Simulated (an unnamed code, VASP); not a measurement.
## ZrTi3C4 in VASP and in the unnamed code

The input INCAR:

```
  PREC = Accurate
  ENCUT = 520
  EDIFF = 1E-7
  ISMEAR = 0
  SIGMA = 0.2
  LREAL = False
  LASPH = True
  NELM = 80
  ALGO = Normal
  ISIF = 2
  LWAVE = False
  LCHARG = False
  GGA = PE
  NBANDS = 42
```

Contents of KPOINTS:

```
regular mesh
0
Gamma
  8 4 4
```

File POSCAR:

```
ZrTi3C4
1.0
    0.0000000000      0.0000000000      3.1431359600
    3.1366241757     -4.4337267798      0.0000000000
    3.1366241757      4.4337267798      0.0000000000
Zr Ti C
1 3 4
Direct
    0.0000000000      0.5000000000      0.5000000000
    0.0000000000      0.0000000000      0.0000000000
    0.5000000000      1.0000000000      0.5000000000
    0.5000000000      0.5000000000      1.0000000000
    0.0000000000      0.7555775240      0.2444224760
    0.0000000000      0.2444224760      0.7555775240
    0.5000000000      0.7613630578      0.7613630578
    0.5000000000      0.2386369422      0.2386369422
```

Input for the unnamed code:

```yaml
crystal:
  lattice:
    - [0.0, 0.0, 3.14313596]
    - [3.1366241757, -4.4337267798, 0.0]
    - [3.1366241757, 4.4337267798, 0.0]
  atoms:
    - { symbol: Zr, position: [0.0, 0.5, 0.5] }
    - { symbol: Ti, position: [0.0, 0.0, 0.0] }
    - { symbol: Ti, position: [0.5, 1.0, 0.5] }
    - { symbol: Ti, position: [0.5, 0.5, 1.0] }
    - { symbol: C, position: [0.0, 0.755577524, 0.244422476] }
    - { symbol: C, position: [0.0, 0.244422476, 0.755577524] }
    - { symbol: C, position: [0.5, 0.7613630578, 0.7613630578] }
    - { symbol: C, position: [0.5, 0.2386369422, 0.2386369422] }
basis:
  ecutwfc: 420
kpoints:
  mp_grid: { grid: [8, 4, 4] }
hamiltonian:
  xc: pbe
scf:
  occupations: { method: gaussian, width: 0.2 }
  lower_state_search: "off"
output:
  forces: true
  stress: true
  eigenvalues: true
```

Alike in both runs: task single point; functional PBE; k mesh 8 × 4 × 4; occupations gaussian, width 0.2 eV; no spin polarisation.

|  | VASP | unnamed code |
| --- | --- | --- |
| version | VASP 6.6.1 | unnamed code |
| potentials or method | VASP PAW PBE potentials, release 64 (Zr_sv, Ti_sv, C) | scalar-relativistic, plane waves, PAW |
| plane-wave cutoff (eV) | 520 | 420 |
| valence electrons in the cell | 64 | 64 |

```tsv
	VASP	unnamed code	unnamed code less VASP
gap on the k mesh at the Fermi level (eV)	none	none	-
pressure (GPa)	0.2	-0.1	-0.25
traceless stress, the component that is largest in VASP (GPa)	0.10	0.11	+0.009
rms of the force components (eV/Å)	0.002	0.003	+0.0005
```

Atom by atom the forces differ by 0.001 eV/Å (rms over components). A gap of «none» marks a metal or a gap that the smearing closes. The functional is the same, so the differences come from potentials, cutoffs and numerics.

Time and hardware:

- unnamed code: 6.9 s of wall time on 1 thread of an Arm Neoverse V1, started by `dft run input.yaml --threads 1 --pin off --max-ram 2560MiB --backend cpu --events-out ev --progress --plain --runs-dir out`.

Each time is that of a single run on a host shared with other jobs, which can slow it. A time includes anything else that the run computed. The unnamed code was a development build. These times show the scale of the cost.
